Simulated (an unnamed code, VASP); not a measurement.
# Two plane-wave programs on Al3Cu

Contents of INCAR:

```
SYSTEM = Al3Cu
ALGO = Fast
EDIFF = 1E-6
ENCUT = 520
GGA = PS
ISIF = 2
ISMEAR = 0
LASPH = .TRUE.
LCHARG = .FALSE.
LREAL = .FALSE.
LWAVE = .FALSE.
NBANDS = 18
NELM = 80
PREC = Accurate
SIGMA = 0.01
```

Contents of KPOINTS:

```
k-points
0
G
  16 16 6
  0 0 0
```

Contents of POSCAR:

```
Al3Cu
1.0
    2.7784054294      0.0000000000      0.0000000000
    0.0000000000      2.7784054294      0.0000000000
    0.0000000000      0.0000000000      7.5134034100
Al Cu
3 1
Direct
    0.0000000000      0.0000000000      0.5000000000
    0.5000000000      0.5000000000      0.2261155100
    0.5000000000      0.5000000000      0.7738844900
    0.0000000000      0.0000000000      0.0000000000
```

Input for the unnamed code:

```yaml
crystal:
  lattice:
    - [2.7784054294, 0.0, 0.0]
    - [0.0, 2.7784054294, 0.0]
    - [0.0, 0.0, 7.51340341]
  atoms:
    - { symbol: Al, position: [0.0, 0.0, 0.5] }
    - { symbol: Al, position: [0.5, 0.5, 0.22611551] }
    - { symbol: Al, position: [0.5, 0.5, 0.77388449] }
    - { symbol: Cu, position: [0.0, 0.0, 0.0] }
basis:
  ecutwfc: 420
kpoints:
  mp_grid: { grid: [16, 16, 6] }
hamiltonian:
  xc: pbesol
scf:
  occupations: { method: gaussian, width: 0.01 }
output:
  forces: true
  stress: true
  eigenvalues: true
```

Alike in both runs: task single point; functional PBEsol; k mesh 16 × 16 × 6; occupations gaussian, width 0.01 eV; no spin polarisation.

|  | VASP | unnamed code |
| --- | --- | --- |
| version | VASP 6.6.1 | unnamed code |
| potentials or method | VASP PAW PBE potentials, release 64 (Al, Cu) | scalar-relativistic, plane waves, PAW |
| plane-wave cutoff (eV) | 520 | 420 |
| valence electrons in the cell | 20 | 28 |

The unnamed code gave:

| Quantity | Value |
| --- | --- |
| gap on the k mesh at the Fermi level (eV) | none |
| pressure (GPa) | 0.9 |
| traceless stress, the component that is largest in VASP (GPa) | 0.80 |
| rms of the force components (eV/Å) | 0.096 |

Q: What did VASP give for the same quantities?

A: gap on the k mesh at the Fermi level (eV): none; pressure (GPa): 1.1; traceless stress, the component that is largest in VASP (GPa): 0.80; rms of the force components (eV/Å): 0.089.

VASP's potentials were made for PBE, not for PBEsol. Atom by atom the forces differ by 0.007 eV/Å (rms over components). A gap of «none» marks a metal or a gap that the smearing closes. VASP's potentials hold 20 valence electrons a cell and the unnamed code's 28, so a difference there can come from the potentials and not from the codes.

Time and hardware:

|  | unnamed code | VASP |
| --- | --- | --- |
| wall time | 12 s | not given |
| run on | 1 thread | 1 core |
| processor | Intel Xeon Platinum 8259CL (Skylake/Cascade Lake) | Intel Xeon Platinum 8375C (Ice Lake) |
| launch command | `dft run input.yaml --threads 1 --pin off --max-ram 2560MiB --backend cpu --events-out ev --progress --plain --runs-dir out` | `mpirun -np 1 vasp_std > vasp.out` |

Each run was timed once on a host shared with other jobs, which can slow it. A time includes anything else that the run computed. The unnamed code was a development build.
